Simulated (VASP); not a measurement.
# Ge (P4_32_12) in VASP: electric field gradients with r2SCAN

Aim: the electric field gradients of Ge with r2SCAN.

Program: VASP 6.6.1. These are calculated values, not measurements. Logs are shortened: lines on timing, memory, paths and dates and some standing lists are left out, and cuts for length are marked.

### Step 1. The cell of the first run

Symmetry: P4_32_12, No. 96, tetragonal system. Conventional cell: a = 5.930 Å, b = 5.930 Å, c = 6.980 Å, α = 90.00°, β = 90.00°, γ = 90.00°. Ge (site symmetry 2) has 4 Ge at 2.49 to 2.50 Å within 3.3 Å. Ge (site symmetry 1) has 4 Ge at 2.49 to 2.52 Å within 3.3 Å.

### Step 2. Electric field gradients, r2SCAN

POSCAR

```
Ge
1.0
    5.9300000000      0.0000000000      0.0000000000
    0.0000000000      5.9300000000      0.0000000000
    0.0000000000      0.0000000000      6.9800000000
Ge
12
Direct
    0.0899575830      0.0899575830      0.0000000000
    0.4100424170      0.5899575830      0.7500000000
    0.9100424170      0.9100424170      0.5000000000
    0.5899575830      0.4100424170      0.2500000000
    0.1723211453      0.3692246528      0.2593746975
    0.1307753472      0.6723211453      0.0093746975
    0.8276788547      0.6307753472      0.7593746975
    0.8692246528      0.3276788547      0.5093746975
    0.6723211453      0.1307753472     -0.0093746975
    0.6307753472      0.8276788547      0.2406253025
    0.3276788547      0.8692246528      0.4906253025
    0.3692246528      0.1723211453      0.7406253025
```

INCAR.step1

```
SYSTEM = Ge
PREC = Accurate
ENCUT = 520
ISMEAR = -1
SIGMA = 0.05
LREAL = .False.
LASPH = .True.
NELM = 60
NBANDS = 96
GGA = PE
ALGO = Normal
EDIFF = 1E-4
LWAVE = .True.
LCHARG = .False.
KPAR = 4
```

INCAR.step2

```
SYSTEM = Ge
PREC = Accurate
ENCUT = 520
EDIFF = 1E-8
ISMEAR = -1
SIGMA = 0.05
LREAL = .False.
LASPH = .True.
NELM = 60
ALGO = Normal
ISIF = 2
LWAVE = .False.
LCHARG = .False.
METAGGA = R2SCAN
LMIXTAU = .True.
LEFG = .True.
NBANDS = 96
ISTART = 1
KPAR = 4
```

KPOINTS

```
Automatic mesh
0
Gamma
  6 6 5
  0 0 0
```

Potentials or basis: VASP PAW PBE potentials, release 64 (Ge_d).

On the command line:

```sh
cat potpaw_PBE.64/Ge_d/POTCAR > POTCAR
cp INCAR.step1 INCAR
mpirun -np 4 vasp_std > vasp.out
cp INCAR.step2 INCAR
mpirun -np 4 vasp_std > vasp.out
```

OUTCAR:

```text
SYSTEM = Ge
   PREC = Accurate
   ENCUT = 520
   EDIFF = 1E-8
   ISMEAR = -1
   LREAL = .False.
   LASPH = .True.
   NELM = 60
   ISIF = 2
   METAGGA = R2SCAN
   ISTART = 1

 ion  position               nearest neighbor table
   1  0.090  0.090  0.000-   6 2.49   9 2.49   5 2.50  12 2.50
   2  0.410  0.590  0.750-   7 2.49  12 2.49  11 2.50   6 2.50
   3  0.910  0.910  0.500-   8 2.49  11 2.49  10 2.50   7 2.50
   4  0.590  0.410  0.250-   5 2.49  10 2.49   9 2.50   8 2.50
   5  0.172  0.369  0.259-   4 2.49   1 2.50   6 2.52   8 2.52
   6  0.131  0.672  0.009-   1 2.49   2 2.50   5 2.52   7 2.52
   7  0.828  0.631  0.759-   2 2.49   3 2.50   6 2.52   8 2.52
   8  0.869  0.328  0.509-   3 2.49   4 2.50   5 2.52   7 2.52
   9  0.672  0.131  0.991-   1 2.49   4 2.50  10 2.52  12 2.52
  10  0.631  0.828  0.241-   4 2.49   3 2.50   9 2.52  11 2.52
  11  0.328  0.869  0.491-   3 2.49   2 2.50  10 2.52  12 2.52
  12  0.369  0.172  0.741-   2 2.49   1 2.50   9 2.52  11 2.52

  LATTYP: Found a simple tetragonal cell.
 ALAT       =     5.9300000000
 C/A-ratio  =     1.1770657673

  Lattice vectors:

 A1 = (   5.9300000000,   0.0000000000,   0.0000000000)
 A2 = (   0.0000000000,   5.9300000000,   0.0000000000)
 A3 = (   0.0000000000,   0.0000000000,   6.9800000000)

Analysis of symmetry for initial positions (statically):
=====================================================================
 Subroutine PRICEL returns:
 Original cell was already a primitive cell.

 Routine SETGRP: Setting up the symmetry group for a
 simple tetragonal supercell.

 Subroutine GETGRP returns: Found  8 space group operations
 (whereof  2 operations were pure point group operations)
 out of a pool of 16 trial point group operations.

The static configuration has the point symmetry C_2 .
 The point group associated with its full space group is D_4 .

Analysis of symmetry for dynamics (positions and initial velocities):
=====================================================================
 Subroutine PRICEL returns:
 Original cell was already a primitive cell.

 Routine SETGRP: Setting up the symmetry group for a
 simple tetragonal supercell.

 Subroutine GETGRP returns: Found  8 space group operations
 (whereof  2 operations were pure point group operations)
 out of a pool of 16 trial point group operations.

The dynamic configuration has the point symmetry C_2 .
 The point group associated with its full space group is D_4 .

 Subroutine INISYM returns: Found  8 space group operations
 (whereof  2 operations are pure point group operations),
 and found     1 'primitive' translations

----------------------------------------------------------------------------------------

                                     Primitive cell

  volume of cell :     245.4510

  direct lattice vectors                    reciprocal lattice vectors
     5.930000000  0.000000000  0.000000000     0.168634064  0.000000000  0.000000000
     0.000000000  5.930000000  0.000000000     0.000000000  0.168634064  0.000000000
     0.000000000  0.000000000  6.980000000     0.000000000  0.000000000  0.143266476

  length of vectors
     5.930000000  5.930000000  6.980000000     0.168634064  0.168634064  0.143266476

  position of ions in fractional coordinates (direct lattice)
     0.089957583  0.089957583  0.000000000
     0.410042417  0.589957583  0.750000000
     0.910042417  0.910042417  0.500000000
     0.589957583  0.410042417  0.250000000
     0.172321145  0.369224653  0.259374698
     0.130775347  0.672321145  0.009374698
     0.827678855  0.630775347  0.759374698
     0.869224653  0.327678855  0.509374698
     0.672321145  0.130775347  0.990625303
     0.630775347  0.827678855  0.240625302
     0.327678855  0.869224653  0.490625302
     0.369224653  0.172321145  0.740625302

  ion indices of the primitive-cell ions
   primitive index   ion index
[... 107 lines left out ...]
  Thomas-Fermi vector in A             =   2.561231
   LORBIT       =      0    0 simple, 1 ext, 2 COOP (PROOUT), +10 PAW based schemes
   METAGGA = R2SCAN    functional components
   LHFCALC =     F    Hartree Fock is set to
   AEXX    =    0.0000 exact exchange contribution
   IVDW    =     0    specifies the selected vdW correction
   LEPSILON=     F    determine dielectric tensor
   LRPA    =     F    only Hartree local field effects (RPA)
 non-spin polarized calculation
  energy-cutoff  :      520.00
  volume of cell :      245.45
 maximum number of plane-waves:      6640
 NGX is ok and might be reduce to    48

 number of electron     167.9999999 magnetization

 Free energy of the ion-electron system (eV)
  ---------------------------------------------------
  ext. energy  EPLUGINS =         0.00000000
  ---------------------------------------------------
  free energy    TOTEN  =      -164.25824419 eV

  energy without entropy =     -164.25821289  energy(sigma->0) =     -164.25822854

 E-fermi :   5.5360     XC(G=0): -11.5694

 val. band max:        5.1464672980   @ k =   0.3333   0.3333   0.0000
 cond. band min:       5.8943520508   @ k =   0.3333   0.3333   0.0000
 fundamental gap:      0.7478847528
 Fermi energy:         5.5360301026

 k-point     1 :       0.0000    0.0000    0.0000
  band No.  band energies     occupation
      1     -19.8567      2.00000
      2     -19.8290      2.00000
      3     -19.8290      2.00000
      4     -19.8125      2.00000
      5     -19.8119      2.00000
      6     -19.8119      2.00000
[... 2365 lines left out ...]
     95      10.1117      0.00000
     96      10.1117      0.00000

 [... further k-points ...]

------------------------ aborting loop because EDIFF is reached ----------------------------------------

  FORCE on cell =-STRESS in cart. coord.  units (eV):
  Direction    XX          YY          ZZ          XY          YZ          ZX
  --------------------------------------------------------------------------------------
  -------------------------------------------------------------------------------------
  Total        0.9290888      0.9290888     -0.2169717     -0.0000000      0.0000000     -0.0000000
  in kB        6.0646120      6.0646120     -1.4162790     -0.0000000      0.0000000     -0.0000000
  external PRESSURE =       3.5709817 kB  Pullay stress =       0.0000000 kB

 VOLUME and BASIS-vectors are now :
 -----------------------------------------------------------------------------
  energy-cutoff  :      520.00
  volume of cell :      245.45
      direct lattice vectors                 reciprocal lattice vectors
     5.930000000  0.000000000  0.000000000     0.168634064  0.000000000  0.000000000
     0.000000000  5.930000000  0.000000000     0.000000000  0.168634064  0.000000000
     0.000000000  0.000000000  6.980000000     0.000000000  0.000000000  0.143266476

 POSITION                                       TOTAL-FORCE (eV/Angst)
 -----------------------------------------------------------------------------------
      0.53345      0.53345      0.00000        -0.016309     -0.016309     -0.000000
      2.43155      3.49845      5.23500         0.016309     -0.016309     -0.000000
      5.39655      5.39655      3.49000         0.016309      0.016309     -0.000000
      3.49845      2.43155      1.74500        -0.016309      0.016309     -0.000000
      1.02186      2.18950      1.81044         0.029592      0.011568     -0.225936
      0.77550      3.98686      0.06544        -0.011568      0.029592     -0.225936
      4.90814      3.74050      5.30044        -0.029592     -0.011568     -0.225936
      5.15450      1.94314      3.55544         0.011568     -0.029592     -0.225936
      3.98686      0.77550      6.91456         0.029592     -0.011568      0.225936
      3.74050      4.90814      1.67956        -0.011568     -0.029592      0.225936
      1.94314      5.15450      3.42456        -0.029592      0.011568      0.225936
      2.18950      1.02186      5.16956         0.011568      0.029592      0.225936
 -----------------------------------------------------------------------------------
    total drift:                               -0.000000      0.000000      0.000000

  FREE ENERGIE OF THE ION-ELECTRON SYSTEM (eV)
  ---------------------------------------------------
  free  energy   TOTEN  =      -164.2582441865 eV

  energy  without entropy=     -164.2582128935  energy(sigma->0) =     -164.25822854

 Electric field gradients (V/A^2)
---------------------------------------------------------------------
 ion       V_xx      V_yy      V_zz      V_xy      V_xz      V_yz
---------------------------------------------------------------------
   1       8.609     8.609   -17.218   -13.211    25.960   -25.960
   2       8.609     8.609   -17.218    13.211    25.960    25.960
   3       8.609     8.609   -17.218   -13.211   -25.960    25.960
   4       8.609     8.609   -17.218    13.211   -25.960   -25.960
   5     -36.794    43.831    -7.037   -17.157    28.518   -22.175
   6      43.831   -36.794    -7.037    17.157    22.175    28.518
   7     -36.794    43.831    -7.037   -17.157   -28.518    22.175
   8      43.831   -36.794    -7.037    17.157   -22.175   -28.518
   9     -36.794    43.831    -7.037    17.157   -28.518   -22.175
  10      43.831   -36.794    -7.037   -17.157   -22.175    28.518
  11     -36.794    43.831    -7.037    17.157    28.518    22.175
  12      43.831   -36.794    -7.037   -17.157    22.175   -28.518
---------------------------------------------------------------------

 Electric field gradients after diagonalization (V/A^2)
 (convention: |V_zz| > |V_xx| > |V_yy|)
----------------------------------------------------------------------
 ion       V_xx      V_yy      V_zz     asymmetry (V_yy - V_xx)/ V_zz
----------------------------------------------------------------------
   1     -39.279    -4.601    43.880       0.790
   2     -39.279    -4.601    43.880       0.790
   3     -39.279    -4.601    43.880       0.790
   4     -39.279    -4.601    43.880       0.790
   5     -54.199    -5.435    59.634       0.818
   6     -54.199    -5.435    59.634       0.818
   7     -54.199    -5.435    59.634       0.818
   8     -54.199    -5.435    59.634       0.818
   9     -54.199    -5.435    59.634       0.818
  10     -54.199    -5.435    59.634       0.818
  11     -54.199    -5.435    59.634       0.818
  12     -54.199    -5.435    59.634       0.818
----------------------------------------------------------------------

           NMR quadrupolar parameters

 Cq : quadrupolar parameter    Cq=e*Q*V_zz/h
 eta: asymmetry parameters     (V_yy - V_xx)/ V_zz
 Q  : nuclear electric quadrupole moment in mb (millibarn)
----------------------------------------------------------------------
 ion       Cq(MHz)       eta       Q (mb)
----------------------------------------------------------------------
   1       0.106       0.790       1.000
   2       0.106       0.790       1.000
   3       0.106       0.790       1.000
   4       0.106       0.790       1.000
   5       0.144       0.818       1.000
   6       0.144       0.818       1.000
   7       0.144       0.818       1.000
   8       0.144       0.818       1.000
   9       0.144       0.818       1.000
  10       0.144       0.818       1.000
  11       0.144       0.818       1.000
  12       0.144       0.818       1.000
----------------------------------------------------------------------
```

Wall time 8.3 min (4 MPI ranks of AMD EPYC 9R45 (Zen 5), shared host); peak memory 0.65 GiB.

What came out:

```
Free energy                             : -164.2582 eV
Pressure                                : 0.4 GPa
Largest force                           : 0.228 eV/Å
Band gap on the k mesh                  : 0.75 eV
Largest electric field gradient by atom : Ge +43.9, +59.6 (each value once) V/Å²
```

Forces on the atoms (eV/Å):
```
Ge  -0.016 -0.016  0.000
Ge   0.016 -0.016  0.000
Ge   0.016  0.016  0.000
Ge  -0.016  0.016  0.000
Ge   0.030  0.012 -0.226
Ge  -0.012  0.030 -0.226
Ge  -0.030 -0.012 -0.226
Ge   0.012 -0.030 -0.226
Ge   0.030 -0.012  0.226
Ge  -0.012 -0.030  0.226
Ge  -0.030  0.012  0.226
Ge   0.012  0.030  0.226
```

Levels at points of the mesh, in eV from the valence-band top:
| k point | band 80 | band 81 | band 82 | band 83 | band 84 | band 85 | band 86 | band 87 | band 88 | band 89 |
| --- | --- | --- | --- | --- | --- | --- | --- | --- | --- | --- |
| (0.00, 0.00, 0.00) | -1.81 | -1.10 | -1.04 | -1.04 | -0.27 | 1.71 | 2.01 | 2.01 | 2.89 | 3.54 |
| (0.50, 0.00, 0.00) | -1.85 | -0.61 | -0.61 | -0.09 | -0.09 | 1.42 | 1.42 | 2.53 | 2.53 | 2.81 |
| (0.50, 0.50, 0.00) | -1.12 | -0.36 | -0.36 | -0.16 | -0.16 | 1.42 | 1.42 | 1.85 | 1.85 | 2.11 |

Electric field gradients, principal values (V/Å²):
| atom | least | middle | greatest (by size) |
| --- | --- | --- | --- |
| 1 Ge | -4.601 | -39.279 | 43.880 |
| 2 Ge | -4.601 | -39.279 | 43.880 |
| 3 Ge | -4.601 | -39.279 | 43.880 |
| 4 Ge | -4.601 | -39.279 | 43.880 |
| 5 Ge | -5.435 | -54.199 | 59.634 |
| 6 Ge | -5.435 | -54.199 | 59.634 |
| 7 Ge | -5.435 | -54.199 | 59.634 |
| 8 Ge | -5.435 | -54.199 | 59.634 |
| 9 Ge | -5.435 | -54.199 | 59.634 |
| 10 Ge | -5.435 | -54.199 | 59.634 |
| 11 Ge | -5.435 | -54.199 | 59.634 |
| 12 Ge | -5.435 | -54.199 | 59.634 |

Caveat: without QUAD_EFG the Cq values of the log hold for a quadrupole moment of 1 mb, not for the nuclei; the PAW data sets were made with another functional, which shifts forces and pressure a little.
